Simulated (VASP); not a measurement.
# CdSn2O3 (P6/mmm) in VASP: single point with PBE

Aim: the single point of CdSn2O3 with PBE.

Program: VASP 6.6.1. These are calculated values, not measurements. Logs are shortened: lines on timing, memory, paths and dates and some standing lists are left out, and cuts for length are marked.

## 1. The cell of the first run

The structure is hexagonal, space group P6/mmm (No. 191). The conventional cell has a = 6.086 Å, b = 6.086 Å, c = 3.073 Å, α = 90.00°, β = 90.00°, γ = 120.00°. Within 4.0 Å of Cd (site symmetry 6/mmm) lie 6 O at 3.04 Å and 2 Cd at 3.07 Å and 12 Sn at 3.83 Å. Within 3.1 Å of Sn (site symmetry -6m2) lie 6 O at 2.33 Å and 2 Sn at 3.07 Å. O (site symmetry mmm) has 4 Sn at 2.33 Å and 6 O at 3.04 to 3.07 Å and 2 Cd at 3.04 Å within 3.1 Å.

## 2. Single point, PBE

The input, INCAR:

```
SYSTEM = CdSn2O3
PREC = Accurate
ENCUT = 600
EDIFF = 1E-6
ISMEAR = 0
SIGMA = 0.2
LREAL = .FALSE.
LASPH = .TRUE.
NELM = 120
ALGO = Normal
ISIF = 2
LWAVE = .FALSE.
LCHARG = .TRUE.
GGA = PE
LELF = .TRUE.
LVHAR = .TRUE.
NBANDS = 70
GGA_COMPAT = .FALSE.
```

The input, KPOINTS:

```
regular mesh
0
G
  6 6 4
  0 0 0
```

The input, POSCAR:

```
CdSn2O3
1.0
    6.0858645390      0.0000000000      0.0000000000
   -3.0429322695      5.2705132947      0.0000000000
    0.0000000000      0.0000000000      6.1465379286
Cd Sn O
2 4 6
Direct
    1.0000000000      0.0000000000      0.0000000000
    1.0000000000      0.0000000000      0.5000000000
    0.3333333333      0.6666666667      0.2500000000
    0.3333333333      0.6666666667      0.7500000000
    0.6666666667      0.3333333333      0.2500000000
    0.6666666667      0.3333333333      0.7500000000
    0.5000000000      0.0000000000      0.0000000000
    0.5000000000      0.0000000000      0.5000000000
    0.0000000000      0.5000000000      0.0000000000
    0.0000000000      0.5000000000      0.5000000000
    0.5000000000      0.5000000000      0.0000000000
    0.5000000000      0.5000000000      0.5000000000
```

Potentials or basis: VASP PAW PBE potentials, release 64 (Cd, Sn_d, O).

Run with:

```console
$ cat potpaw_PBE.64/Cd/POTCAR potpaw_PBE.64/Sn_d/POTCAR potpaw_PBE.64/O/POTCAR > POTCAR
$ mpirun -np 1 vasp_std > vasp.out
```

OUTCAR:

```text
SYSTEM = CdSn2O3
   PREC = Accurate
   ENCUT = 600
   EDIFF = 1E-6
   ISMEAR = 0
   LREAL = .FALSE.
   LASPH = .TRUE.
   NELM = 120
   ISIF = 2
   GGA = PE

 ion  position               nearest neighbor table
   1  0.000  0.000  0.000-   2 3.07   2 3.07
   2  0.000  0.000  0.500-   1 3.07   1 3.07
   3  0.333  0.667  0.250-   7 2.33   8 2.33   9 2.33  10 2.33  11 2.33  12 2.33   4 3.07   4 3.07
                             5 3.51   5 3.51   5 3.51
   4  0.333  0.667  0.750-   7 2.33   8 2.33   9 2.33  10 2.33  11 2.33  12 2.33   3 3.07   3 3.07
                             6 3.51   6 3.51   6 3.51
   5  0.667  0.333  0.250-   7 2.33   8 2.33   9 2.33  10 2.33  11 2.33  12 2.33   6 3.07   6 3.07
                             3 3.51   3 3.51   3 3.51
   6  0.667  0.333  0.750-   7 2.33   8 2.33   9 2.33  10 2.33  11 2.33  12 2.33   5 3.07   5 3.07
                             4 3.51   4 3.51   4 3.51
   7  0.500  0.000  0.000-   3 2.33   4 2.33   5 2.33   6 2.33
   8  0.500  0.000  0.500-   3 2.33   4 2.33   5 2.33   6 2.33
   9  0.000  0.500  0.000-   3 2.33   4 2.33   5 2.33   6 2.33
  10  0.000  0.500  0.500-   3 2.33   4 2.33   5 2.33   6 2.33
  11  0.500  0.500  0.000-   3 2.33   4 2.33   5 2.33   6 2.33
  12  0.500  0.500  0.500-   3 2.33   4 2.33   5 2.33   6 2.33

  LATTYP: Found a hexagonal cell.
 ALAT       =     6.0858645390
 C/A-ratio  =     1.0099695597

  Lattice vectors:

 A1 = (   6.0858645390,   0.0000000000,   0.0000000000)
 A2 = (  -3.0429322695,   5.2705132947,   0.0000000000)
 A3 = (   0.0000000000,   0.0000000000,   6.1465379286)

Analysis of symmetry for initial positions (statically):
=====================================================================
 Subroutine PRICEL returns following result:

  LATTYP: Found a hexagonal cell.
 ALAT       =     6.0858645390
 C/A-ratio  =     0.5049847798

  Lattice vectors:

 A1 = (   6.0858645390,   0.0000000000,   0.0000000000)
 A2 = (  -3.0429322695,   5.2705132947,   0.0000000000)
 A3 = (   0.0000000000,   0.0000000000,   3.0732689643)

   2 primitive cells build up your supercell.

 Routine SETGRP: Setting up the symmetry group for a
 hexagonal supercell.

 Subroutine GETGRP returns: Found 24 space group operations
 (whereof 24 operations were pure point group operations)
 out of a pool of 24 trial point group operations.

The static configuration has the point symmetry D_6h.

Analysis of symmetry for dynamics (positions and initial velocities):
=====================================================================
 Subroutine PRICEL returns following result:

  LATTYP: Found a hexagonal cell.
 ALAT       =     6.0858645390
 C/A-ratio  =     0.5049847798

  Lattice vectors:

 A1 = (   6.0858645390,   0.0000000000,   0.0000000000)
 A2 = (  -3.0429322695,   5.2705132947,   0.0000000000)
 A3 = (   0.0000000000,   0.0000000000,   3.0732689643)

   2 primitive cells build up your supercell.

 Routine SETGRP: Setting up the symmetry group for a
 hexagonal supercell.

 Subroutine GETGRP returns: Found 24 space group operations
 (whereof 24 operations were pure point group operations)
 out of a pool of 24 trial point group operations.

The dynamic configuration has the point symmetry D_6h.

 Subroutine INISYM returns: Found 24 space group operations
 (whereof 24 operations are pure point group operations),
 and found     2 'primitive' translations

----------------------------------------------------------------------------------------

                                     Primitive cell

  volume of cell :      98.5770

  direct lattice vectors                    reciprocal lattice vectors
     6.085864539  0.000000000  0.000000000     0.164315192  0.094867420  0.000000000
    -3.042932270  5.270513295  0.000000000     0.000000000  0.189734841  0.000000000
     0.000000000  0.000000000  3.073268964     0.000000000  0.000000000  0.325386425

  length of vectors
     6.085864539  6.085864539  3.073268964     0.189734841  0.189734841  0.325386425

  position of ions in fractional coordinates (direct lattice)
     0.000000000  0.000000000  0.000000000
     0.333333333  0.666666667  0.500000000
     0.666666667  0.333333333  0.500000000
     0.500000000  0.000000000  0.000000000
     0.000000000  0.500000000  0.000000000
     0.500000000  0.500000000  0.000000000

  ion indices of the primitive-cell ions
   primitive index   ion index
                 1           1
                 2           3
                 3           5
                 4           7
                 5           9
                 6          11

----------------------------------------------------------------------------------------

 KPOINTS: regular mesh

Automatic generation of k-mesh.
 Grid dimensions read from file:
 generate k-points for:    6    6    4

 Generating k-lattice:

  Cartesian coordinates                     Fractional coordinates (reciprocal lattice)
     0.027385865  0.015811237  0.000000000     0.166666667 -0.000000000  0.000000000
     0.000000000  0.031622473  0.000000000     0.000000000  0.166666667  0.000000000
     0.000000000  0.000000000  0.040673303     0.000000000  0.000000000  0.250000000

  Length of vectors
     0.031622473  0.031622473  0.040673303

  Shift w.r.t. Gamma in fractional coordinates (k-lattice)
     0.000000000  0.000000000  0.000000000

 Subroutine IBZKPT returns following result:
 ===========================================

 Found     21 irreducible k-points:

 Following reciprocal coordinates:
            Coordinates               Weight
  0.000000  0.000000  0.000000      1.000000
  0.166667  0.000000  0.000000      6.000000
  0.333333  0.000000  0.000000      6.000000
  0.500000 -0.000000  0.000000      3.000000
  0.166667  0.166667  0.000000      6.000000
  0.333333  0.166667  0.000000     12.000000
[... 13 lines left out ...]
  0.333333  0.166667  0.500000     12.000000
  0.333333  0.333333  0.500000      2.000000
   k-points           NKPTS =     21   k-points in BZ     NKDIM =     21   number of bands    NBANDS=     70
   number of dos      NEDOS =    301   number of ions     NIONS =     12
   total plane-waves  NPLWV = 125000
   dimension x,y,z NGX =    50 NGY =   50 NGZ =   50
   dimension x,y,z NGXF=   100 NGYF=  100 NGZF=  100
   ions per type =               2   4   6
   NGX,Y,Z   is equivalent  to a cutoff of  13.66, 13.66, 13.52 a.u.
   NGXF,Y,Z  is equivalent  to a cutoff of  27.32, 27.32, 27.05 a.u.
 SYSTEM =  CdSn2O3
   PREC   = accura    normal or accurate (medium, high low for compatibility)
   ISTART =      0    job   : 0-new  1-cont  2-samecut
   ICHARG =      2    charge: 1-file 2-atom 10-const
   ISPIN  =      1    spin polarized calculation?
   LNONCOLLINEAR =      F non collinear calculations
   LSORBIT =      F    spin-orbit coupling
   LASPH  =      T    aspherical Exc in radial PAW
   ENCUT  =  600.0 eV  44.10 Ry    6.64 a.u.  12.15 12.15 12.28*2*pi/ulx,y,z
   NELM   =    120;   NELMIN=  2; NELMDL= -5     # of ELM steps
   EDIFF  = 0.1E-05   stopping-criterion for ELM
   LREAL  =      F    real-space projection
   EDIFFG = 0.1E-04   stopping-criterion for IOM
   NSW    =      0    number of steps for IOM
   IBRION =     -1    ionic relax: 0-MD 1-quasi-New 2-CG
   NFREE  =      0    steps in history (QN), initial steepest desc. (CG)
   ISIF   =      2    stress and relaxation
   ISYM   =      2    0-nonsym 1-usesym 2-fastsym
   POTIM  = 0.5000    time-step for ionic-motion
   TEBEG  =    0.0;   TEEND  =   0.0 temperature during run
   PSTRESS=    0.0 pullay stress
   NELECT =     116.0000    total number of electrons
   NUPDOWN=      -1.0000    fix difference up-down
   EMIN   =  10.00;   EMAX   =-10.00  energy-range for DOS
   EFERMI =   0.00;   METHOD = LEGACY
   ISMEAR =     0;   SIGMA  =   0.20  broadening in eV -4-tet -1-fermi 0-gaus
   EFERMI_NEDOS =   21; number of points for ismear=-14 and -15
   IALGO  =     38    algorithm
   IMIX   =      4    mixing-type and parameters
     AMIX     =   0.40;   BMIX     =  1.00
     AMIX_MAG =   1.60;   BMIX_MAG =  1.00
  volume/ion in A,a.u.               =      16.43       110.87
  Fermi-wavevector in a.u.,A,eV,Ry     =   1.371805  2.592335 25.604093  1.881848
  Thomas-Fermi vector in A             =   2.497468
   LORBIT       =      0    0 simple, 1 ext, 2 COOP (PROOUT), +10 PAW based schemes
   GGA     = PE    functional components
   LHFCALC =     F    Hartree Fock is set to
   AEXX    =    0.0000 exact exchange contribution
   IVDW    =     0    specifies the selected vdW correction
   LEPSILON=     F    determine dielectric tensor
   LRPA    =     F    only Hartree local field effects (RPA)
 non-spin polarized calculation
 Gauss-broadening in eV      SIGMA  =   0.20
  energy-cutoff  :      600.00
  volume of cell :      197.15
 maximum number of plane-waves:      6604
 NGX is ok and might be reduce to    50

 number of electron     115.9999973 magnetization

 Free energy of the ion-electron system (eV)
  ---------------------------------------------------
  ext. energy  EPLUGINS =         0.00000000
  ---------------------------------------------------
  free energy    TOTEN  =       -55.97248464 eV

  energy without entropy =      -55.88155002  energy(sigma->0) =      -55.92701733

 E-fermi :   5.7948     XC(G=0): -10.6047

 val. band max:        5.7692650340   @ k =   0.5000  -0.0000   0.5000
 cond. band min:       5.8544329570   @ k =   0.3333   0.1667   0.5000
 fundamental gap:      0.0851679230
 Fermi energy:         5.7948018401

 k-point     1 :       0.0000    0.0000    0.0000
  band No.  band energies     occupation
      1     -16.4016      2.00000
      2     -16.4016      2.00000
      3     -16.2915      2.00000
      4     -16.2382      2.00000
      5     -16.1950      2.00000
      6     -16.1950      2.00000
[... 62 lines left out ...]
     69      11.8014      0.00000
     70      11.8014      0.00000

 k-point     2 :       0.1667    0.0000    0.0000
  band No.  band energies     occupation
      1     -16.4025      2.00000
      2     -16.3883      2.00000
      3     -16.2884      2.00000
      4     -16.2415      2.00000
      5     -16.1992      2.00000
      6     -16.1901      2.00000
[... 62 lines left out ...]
     69      11.5083      0.00000
     70      11.6504      0.00000

 k-point     3 :       0.3333    0.0000    0.0000
  band No.  band energies     occupation
      1     -16.4044      2.00000
      2     -16.3533      2.00000
      3     -16.2803      2.00000
      4     -16.2498      2.00000
      5     -16.2068      2.00000
      6     -16.1916      2.00000
[... 1303 lines left out ...]
     69      11.1222      0.00000
     70      11.1222      0.00000

 k-point    21 :       0.3333    0.3333    0.5000
  band No.  band energies     occupation
      1     -16.2785      2.00000
      2     -16.2785      2.00000
      3     -16.1752      2.00000
      4     -16.1752      2.00000
      5     -16.1752      2.00000
      6     -16.1752      2.00000
[... 62 lines left out ...]
     69      11.4594      0.00000
     70      11.4594      0.00000

------------------------ aborting loop because EDIFF is reached ----------------------------------------

  FORCE on cell =-STRESS in cart. coord.  units (eV):
  Direction    XX          YY          ZZ          XY          YZ          ZX
  --------------------------------------------------------------------------------------
  -------------------------------------------------------------------------------------
  Total        0.2743775      0.2743775      0.0070708      0.0000000      0.0000000      0.0000000
  in kB        2.2297350      2.2297350      0.0574607      0.0000000      0.0000000      0.0000000
  external PRESSURE =       1.5056436 kB  Pullay stress =       0.0000000 kB

 VOLUME and BASIS-vectors are now :
 -----------------------------------------------------------------------------
  energy-cutoff  :      600.00
  volume of cell :      197.15
      direct lattice vectors                 reciprocal lattice vectors
     6.085864539  0.000000000  0.000000000     0.164315192  0.094867420  0.000000000
    -3.042932270  5.270513295  0.000000000     0.000000000  0.189734841  0.000000000
     0.000000000  0.000000000  6.146537929     0.000000000  0.000000000  0.162693212

 POSITION                                       TOTAL-FORCE (eV/Angst)
 -----------------------------------------------------------------------------------
      0.00000      0.00000      0.00000         0.000000     -0.000000     -0.000000
      0.00000      0.00000      3.07327         0.000000     -0.000000     -0.000000
     -0.00000      3.51368      1.53663        -0.000000      0.000000     -0.000000
     -0.00000      3.51368      4.60990        -0.000000      0.000000     -0.000000
      3.04293      1.75684      1.53663         0.000000      0.000000      0.000000
      3.04293      1.75684      4.60990         0.000000      0.000000      0.000000
      3.04293      0.00000      0.00000         0.000000     -0.000000     -0.000000
      3.04293      0.00000      3.07327         0.000000     -0.000000     -0.000000
     -1.52147      2.63526      0.00000         0.000000     -0.000000     -0.000000
     -1.52147      2.63526      3.07327         0.000000     -0.000000     -0.000000
      1.52147      2.63526      0.00000         0.000000     -0.000000     -0.000000
      1.52147      2.63526      3.07327         0.000000     -0.000000     -0.000000
 -----------------------------------------------------------------------------------
    total drift:                                0.000000     -0.000000      0.000000

  FREE ENERGIE OF THE ION-ELECTRON SYSTEM (eV)
  ---------------------------------------------------
  free  energy   TOTEN  =       -55.9724846436 eV

  energy  without entropy=      -55.8815500236  energy(sigma->0) =      -55.92701733
```

Run time: 8.5 min. Hardware: 1 thread of Intel Xeon (Emerald Rapids), shared host; peak memory 0.52 GiB.

Results:

```yaml
Free_energy: -55.9725 eV
Pressure: 0.2 GPa
Band_gap_on_the_k_mesh: zero (bands 58 and 59 overlap by 1.46 eV)
```

Stress tensor (GPa, compression positive):
```
0.22 0.00 0.00
0.00 0.22 0.00
0.00 0.00 0.01
```

Caveat: spin-orbit coupling is left out, which moves the levels of the heavy elements.

The gap in the log of VASP goes by the Fermi energy; the results here count the filled bands.